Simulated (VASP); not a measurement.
# Sn (I4_1/amd) in VASP: notebook

The runs below take Sn through single point, with r2SCAN.

Everything below comes from runs of VASP 6.6.1. Logs are shortened: lines on timing, memory, paths and dates and some standing lists are left out, and cuts for length are marked.

## 1. The cell of the first run

Symmetry: I4_1/amd, No. 141, tetragonal system. Conventional cell: a = 5.888 Å, b = 5.888 Å, c = 3.254 Å, α = 90.00°, β = 90.00°, γ = 90.00°. Sn (site symmetry -4m2) has 10 Sn at 3.05 to 3.82 Å within 4.0 Å.

## 2. Single point, r2SCAN (28.21 Å³/atom)

POSCAR reads:

```
Sn
1.0
   -2.9442169074      2.9442169074      1.6269647490
    2.9442169074     -2.9442169074      1.6269647490
    2.9442169074      2.9442169074     -1.6269647490
Sn
2
Direct
    0.7500000000      0.2500000000      0.5000000000
    0.0000000000      0.0000000000      0.0000000000
```

INCAR.step1 reads:

```
SYSTEM = Sn
PREC = Accurate
ENCUT = 520
ISMEAR = 0
SIGMA = 0.05
LREAL = .False.
LASPH = .True.
NELM = 100
NBANDS = 21
GGA = PE
ALGO = Normal
EDIFF = 1E-4
LWAVE = .True.
LCHARG = .False.
```

INCAR.step2 reads:

```
SYSTEM = Sn
PREC = Accurate
ENCUT = 520
EDIFF = 1E-6
ISMEAR = 0
SIGMA = 0.05
LREAL = .False.
LASPH = .True.
NELM = 100
ALGO = Normal
ISIF = 2
LWAVE = .False.
LCHARG = .False.
METAGGA = R2SCAN
LMIXTAU = .True.
NBANDS = 21
ISTART = 1
```

KPOINTS reads:

```
Automatic mesh
0
Gamma
  14 14 14
  0 0 0
```

Potentials or basis: VASP PAW PBE potentials, release 64 (Sn_d).

The run is started by

```
$ cat potpaw_PBE.64/Sn_d/POTCAR > POTCAR
$ cp INCAR.step1 INCAR
$ mpirun -np 1 vasp_std > vasp.out
$ cp INCAR.step2 INCAR
$ mpirun -np 1 vasp_std > vasp.out
```

OUTCAR:

```text
SYSTEM = Sn
   PREC = Accurate
   ENCUT = 520
   EDIFF = 1E-6
   ISMEAR = 0
   LREAL = .False.
   LASPH = .True.
   NELM = 100
   ISIF = 2
   METAGGA = R2SCAN
   ISTART = 1

 ion  position               nearest neighbor table
   1  0.750  0.250  0.500-   2 3.05   2 3.05   2 3.05   2 3.05
   2  0.000  0.000  0.000-   1 3.05   1 3.05   1 3.05   1 3.05

  LATTYP: Found a body centered tetragonal cell.
 ALAT       =     5.8884338148
 C/A-ratio  =     0.5525967686

  Lattice vectors:

 A1 = (  -2.9442169074,   2.9442169074,   1.6269647490)
 A2 = (   2.9442169074,  -2.9442169074,   1.6269647490)
 A3 = (   2.9442169074,   2.9442169074,  -1.6269647490)

Analysis of symmetry for initial positions (statically):
=====================================================================
 Subroutine PRICEL returns:
 Original cell was already a primitive cell.

 Routine SETGRP: Setting up the symmetry group for a
 body centered tetragonal supercell.

 Subroutine GETGRP returns: Found 16 space group operations
 (whereof  8 operations were pure point group operations)
 out of a pool of 16 trial point group operations.

The static configuration has the point symmetry D_2d.
 The point group associated with its full space group is D_4h.

Analysis of symmetry for dynamics (positions and initial velocities):
=====================================================================
 Subroutine PRICEL returns:
 Original cell was already a primitive cell.

 Routine SETGRP: Setting up the symmetry group for a
 body centered tetragonal supercell.

 Subroutine GETGRP returns: Found 16 space group operations
 (whereof  8 operations were pure point group operations)
 out of a pool of 16 trial point group operations.

The dynamic configuration has the point symmetry D_2d.
 The point group associated with its full space group is D_4h.

 Subroutine INISYM returns: Found 16 space group operations
 (whereof  8 operations are pure point group operations),
 and found     1 'primitive' translations

----------------------------------------------------------------------------------------

                                     Primitive cell

  volume of cell :      56.4128

  direct lattice vectors                    reciprocal lattice vectors
    -2.944216907  2.944216907  1.626964749     0.000000000  0.169824444  0.307320733
     2.944216907 -2.944216907  1.626964749     0.169824444  0.000000000  0.307320733
     2.944216907  2.944216907 -1.626964749     0.169824444  0.169824444  0.000000000

  length of vectors
     4.470328924  4.470328924  4.470328924     0.351121596  0.351121596  0.240168032

  position of ions in fractional coordinates (direct lattice)
     0.750000000  0.250000000  0.500000000
     0.000000000  0.000000000  0.000000000

  ion indices of the primitive-cell ions
   primitive index   ion index
                 1           1
                 2           2

----------------------------------------------------------------------------------------

 KPOINTS: Automatic mesh

Automatic generation of k-mesh.
 Grid dimensions read from file:
 generate k-points for:   14   14   14

 Generating k-lattice:

  Cartesian coordinates                     Fractional coordinates (reciprocal lattice)
     0.000000000  0.012130317  0.021951481     0.071428571 -0.000000000  0.000000000
     0.012130317  0.000000000  0.021951481    -0.000000000  0.071428571  0.000000000
     0.012130317  0.012130317  0.000000000     0.000000000  0.000000000  0.071428571

  Length of vectors
     0.025080114  0.025080114  0.017154859

  Shift w.r.t. Gamma in fractional coordinates (k-lattice)
     0.000000000  0.000000000  0.000000000

 Subroutine IBZKPT returns following result:
 ===========================================

 Found    244 irreducible k-points:

 Following reciprocal coordinates:
            Coordinates               Weight
  0.000000  0.000000  0.000000      1.000000
  0.071429 -0.000000  0.000000      8.000000
  0.142857 -0.000000  0.000000      8.000000
  0.214286 -0.000000  0.000000      8.000000
  0.285714 -0.000000  0.000000      8.000000
  0.357143  0.000000 -0.000000      8.000000
[... 16 lines left out ...]
  0.214286  0.142857  0.000000     16.000000
  0.285714  0.142857  0.000000     16.000000
 [... further k-points ...]
   k-points           NKPTS =    244   k-points in BZ     NKDIM =    244   number of bands    NBANDS=     21
   number of dos      NEDOS =    301   number of ions     NIONS =      2
   total plane-waves  NPLWV =  46656
   dimension x,y,z NGX =    36 NGY =   36 NGZ =   36
   dimension x,y,z NGXF=    72 NGYF=   72 NGZF=   72
   ions per type =               2
   NGX,Y,Z   is equivalent  to a cutoff of  13.39, 13.39, 13.39 a.u.
   NGXF,Y,Z  is equivalent  to a cutoff of  26.78, 26.78, 26.78 a.u.
 SYSTEM =  Sn
   PREC   = accura    normal or accurate (medium, high low for compatibility)
   ISTART =      1    job   : 0-new  1-cont  2-samecut
   ICHARG =      0    charge: 1-file 2-atom 10-const
   ISPIN  =      1    spin polarized calculation?
   LNONCOLLINEAR =      F non collinear calculations
   LSORBIT =      F    spin-orbit coupling
   LASPH  =      T    aspherical Exc in radial PAW
   ENCUT  =  520.0 eV  38.22 Ry    6.18 a.u.   8.31  8.31  8.31*2*pi/ulx,y,z
   NELM   =    100;   NELMIN=  2; NELMDL=  0     # of ELM steps
   EDIFF  = 0.1E-05   stopping-criterion for ELM
   LREAL  =      F    real-space projection
[... 7 lines left out ...]
   TEBEG  =    0.0;   TEEND  =   0.0 temperature during run
   PSTRESS=    0.0 pullay stress
   NELECT =      28.0000    total number of electrons
   NUPDOWN=      -1.0000    fix difference up-down
   EMIN   =  10.00;   EMAX   =-10.00  energy-range for DOS
   EFERMI =   0.00;   METHOD = LEGACY
   ISMEAR =     0;   SIGMA  =   0.05  broadening in eV -4-tet -1-fermi 0-gaus
   EFERMI_NEDOS =   21; number of points for ismear=-14 and -15
   IALGO  =     38    algorithm
   IMIX   =      4    mixing-type and parameters
     AMIX     =   0.40;   BMIX     =  1.00
     AMIX_MAG =   1.60;   BMIX_MAG =  1.00
  volume/ion in A,a.u.               =      28.21       190.35
  Fermi-wavevector in a.u.,A,eV,Ry     =   1.296189  2.449442 22.859221  1.680105
  Thomas-Fermi vector in A             =   2.427661
   LORBIT       =      0    0 simple, 1 ext, 2 COOP (PROOUT), +10 PAW based schemes
   METAGGA = R2SCAN    functional components
   LHFCALC =     F    Hartree Fock is set to
   AEXX    =    0.0000 exact exchange contribution
   IVDW    =     0    specifies the selected vdW correction
   LEPSILON=     F    determine dielectric tensor
   LRPA    =     F    only Hartree local field effects (RPA)
 non-spin polarized calculation
 Gauss-broadening in eV      SIGMA  =   0.05
  energy-cutoff  :      520.00
  volume of cell :       56.41
 maximum number of plane-waves:      1540
 NGX is ok and might be reduce to    36

 number of electron      27.9999991 magnetization

 Free energy of the ion-electron system (eV)
  ---------------------------------------------------
  ext. energy  EPLUGINS =         0.00000000
  ---------------------------------------------------
  free energy    TOTEN  =       -49.23735512 eV

  energy without entropy =      -49.23595549  energy(sigma->0) =      -49.23665531

 E-fermi :   7.4197     XC(G=0): -10.9256

 val. band max:        7.4122446685   @ k =   0.4286   0.3571   0.0714
 cond. band min:       7.4386321042   @ k =  -0.4286   0.0714  -0.0000
 fundamental gap:      0.0263874357
 Fermi energy:         7.4197464781

 k-point     1 :       0.0000    0.0000    0.0000
  band No.  band energies     occupation
      1     -14.8679      2.00000
      2     -14.7700      2.00000
      3     -14.7368      2.00000
      4     -14.7169      2.00000
      5     -14.5856      2.00000
      6     -14.5856      2.00000
[... 13 lines left out ...]
     20      17.7210      0.00000
     21      18.2486      0.00000

 k-point     2 :       0.0714   -0.0000    0.0000
  band No.  band energies     occupation
      1     -14.8648      2.00000
      2     -14.7611      2.00000
      3     -14.7333      2.00000
      4     -14.7064      2.00000
      5     -14.5922      2.00000
      6     -14.5911      2.00000
[... 13 lines left out ...]
     20      17.3593      0.00000
     21      17.5709      0.00000

 k-point     3 :       0.1429   -0.0000    0.0000
  band No.  band energies     occupation
      1     -14.8556      2.00000
      2     -14.7373      2.00000
      3     -14.7234      2.00000
      4     -14.6808      2.00000
      5     -14.6072      2.00000
      6     -14.5974      2.00000
[... 13 lines left out ...]
     20      16.2342      0.00000
     21      16.5519      0.00000

 k-point     4 :       0.2143   -0.0000    0.0000
  band No.  band energies     occupation
      1     -14.8415      2.00000
      2     -14.7092      2.00000
      3     -14.7085      2.00000
      4     -14.6603      2.00000
      5     -14.6255      2.00000
      6     -14.5911      2.00000
[... 13 lines left out ...]
     20      15.3530      0.00000
     21      16.4055      0.00000

 k-point     5 :       0.2857   -0.0000    0.0000
  band No.  band energies     occupation
      1     -14.8254      2.00000
      2     -14.6954      2.00000
      3     -14.6892      2.00000
      4     -14.6643      2.00000
      5     -14.6409      2.00000
      6     -14.6037      2.00000
[... 13 lines left out ...]
     20      14.7425      0.00000
     21      16.8882      0.00000
[... 382 lines left out ...]
     20      17.9582      0.00000
     21      18.0787      0.00000

 k-point    22 :       0.1429    0.1429    0.0000
  band No.  band energies     occupation
      1     -14.8359      2.00000
      2     -14.7016      2.00000
      3     -14.6876      2.00000
      4     -14.6423      2.00000
      5     -14.6276      2.00000
      6     -14.6167      2.00000
[... 13 lines left out ...]
     20      15.2125      0.00000
     21      15.6451      0.00000

 k-point    23 :       0.2143    0.1429    0.0000
  band No.  band energies     occupation
      1     -14.8235      2.00000
      2     -14.6942      2.00000
      3     -14.6868      2.00000
      4     -14.6484      2.00000
      5     -14.6390      2.00000
      6     -14.6262      2.00000
[... 13 lines left out ...]
     20      15.0106      0.00000
     21      16.0608      0.00000

 k-point    24 :       0.2857    0.1429    0.0000
  band No.  band energies     occupation
      1     -14.8124      2.00000
      2     -14.7043      2.00000
      3     -14.6760      2.00000
      4     -14.6692      2.00000
      5     -14.6366      2.00000
      6     -14.6292      2.00000
[... 13 lines left out ...]
     20      15.5503      0.00000
     21      16.8841      0.00000

 [... further k-points ...]

------------------------ aborting loop because EDIFF is reached ----------------------------------------

  FORCE on cell =-STRESS in cart. coord.  units (eV):
  Direction    XX          YY          ZZ          XY          YZ          ZX
  --------------------------------------------------------------------------------------
  -------------------------------------------------------------------------------------
  Total       -0.3918581     -0.3918581     -0.4407809      0.0000000     -0.0000000      0.0000000
  in kB      -11.1291403    -11.1291403    -12.5185943      0.0000000     -0.0000000      0.0000000
  external PRESSURE =     -11.5922917 kB  Pullay stress =       0.0000000 kB

 VOLUME and BASIS-vectors are now :
 -----------------------------------------------------------------------------
  energy-cutoff  :      520.00
  volume of cell :       56.41
      direct lattice vectors                 reciprocal lattice vectors
    -2.944216907  2.944216907  1.626964749     0.000000000  0.169824444  0.307320733
     2.944216907 -2.944216907  1.626964749     0.169824444  0.000000000  0.307320733
     2.944216907  2.944216907 -1.626964749     0.169824444  0.169824444  0.000000000

 POSITION                                       TOTAL-FORCE (eV/Angst)
 -----------------------------------------------------------------------------------
     -0.00000      2.94422      0.81348         0.000000     -0.000000      0.000000
      0.00000      0.00000      0.00000        -0.000000      0.000000     -0.000000
 -----------------------------------------------------------------------------------
    total drift:                               -0.000000      0.000000     -0.000000

  FREE ENERGIE OF THE ION-ELECTRON SYSTEM (eV)
  ---------------------------------------------------
  free  energy   TOTEN  =       -49.2373551219 eV

  energy  without entropy=      -49.2359554933  energy(sigma->0) =      -49.23665531
```

Wall time 11 min (1 thread of AMD EPYC 9R45 (Zen 5), shared host); peak memory 0.35 GiB.

Results:

```yaml
Free_energy: -49.2374 eV
Pressure: -1.2 GPa
Band_gap_on_the_k_mesh: zero (bands 14 and 15 overlap by 4.09 eV)
```

Caveat: the PAW data sets were made with another functional, which shifts forces and pressure a little; spin-orbit coupling is left out, which moves the levels of the heavy elements.

## 3. Single point, r2SCAN

This run uses another cell than the first one, of 28.52 Å³/atom.

POSCAR reads:

```
Sn
1.0
   -2.9512781189      2.9512781189      1.6369115765
    2.9512781189     -2.9512781189      1.6369115765
    2.9512781189      2.9512781189     -1.6369115765
Sn
2
Direct
    0.7500000000      0.2500000000      0.5000000000
    0.0000000000      0.0000000000      0.0000000000
```

INCAR.step1 reads:

```
SYSTEM = Sn
ALGO = Normal ; EDIFF = 1E-4
ENCUT = 520 ; GGA = PE
ISMEAR = 0 ; LASPH = .TRUE.
LCHARG = .FALSE. ; LREAL = .FALSE.
LWAVE = .TRUE. ; NBANDS = 21
NELM = 80 ; PREC = Accurate
SIGMA = 0.05
```

INCAR.step2 reads:

```
SYSTEM = Sn
ALGO = Normal ; EDIFF = 1E-7
ENCUT = 520 ; ISIF = 2
ISMEAR = 0 ; ISTART = 1
LASPH = .TRUE. ; LCHARG = .FALSE.
LMIXTAU = .TRUE. ; LREAL = .FALSE.
LWAVE = .FALSE. ; METAGGA = R2SCAN
NBANDS = 21 ; NELM = 80
PREC = Accurate ; SIGMA = 0.05
```

KPOINTS reads:

```
k-points
0
G
  14 14 14
  0 0 0
```

Potentials or basis: VASP PAW PBE potentials, release 64 (Sn_d).

The run is started by

```
$ cat potpaw_PBE.64/Sn_d/POTCAR > POTCAR
$ cp INCAR.step1 INCAR
$ mpirun -np 1 vasp_std > vasp.out
$ cp INCAR.step2 INCAR
$ mpirun -np 1 vasp_std > vasp.out
```

Wall time 13 min (1 thread of AMD EPYC 9R45 (Zen 5), shared host); peak memory 0.35 GiB.

Results (log left out):

```yaml
Free_energy: -49.2321 eV
Pressure: -1.7 GPa
Band_gap_on_the_k_mesh: zero (bands 14 and 15 overlap by 4.05 eV)
```

Stress tensor (GPa, compression positive):
```
-1.57  0.00  0.00
 0.00 -1.57  0.00
 0.00  0.00 -1.81
```

Levels at points of the mesh, in eV from the Fermi level:
```csv
k point,band 11,band 12,band 13,band 14,band 15,band 16,band 17,band 18
"(0.00, 0.00, 0.00)",-11.27,-3.60,-1.93,-1.93,3.52,6.46,6.46,6.64
"(0.50, 0.00, 0.00)",-7.19,-5.50,-2.30,-1.66,-1.24,2.56,2.95,4.80
"(0.50, 0.50, 0.00)",-8.98,-8.98,0.67,0.67,1.87,1.87,5.94,5.94
"(0.50, 0.50, 0.50)",-7.64,-7.64,-4.71,-4.71,4.87,4.87,9.70,9.70
```

Caveat: the PAW data sets were made with another functional, which shifts forces and pressure a little; spin-orbit coupling is left out, which moves the levels of the heavy elements.

The gap in the log of VASP goes by the Fermi energy; the results here count the filled bands.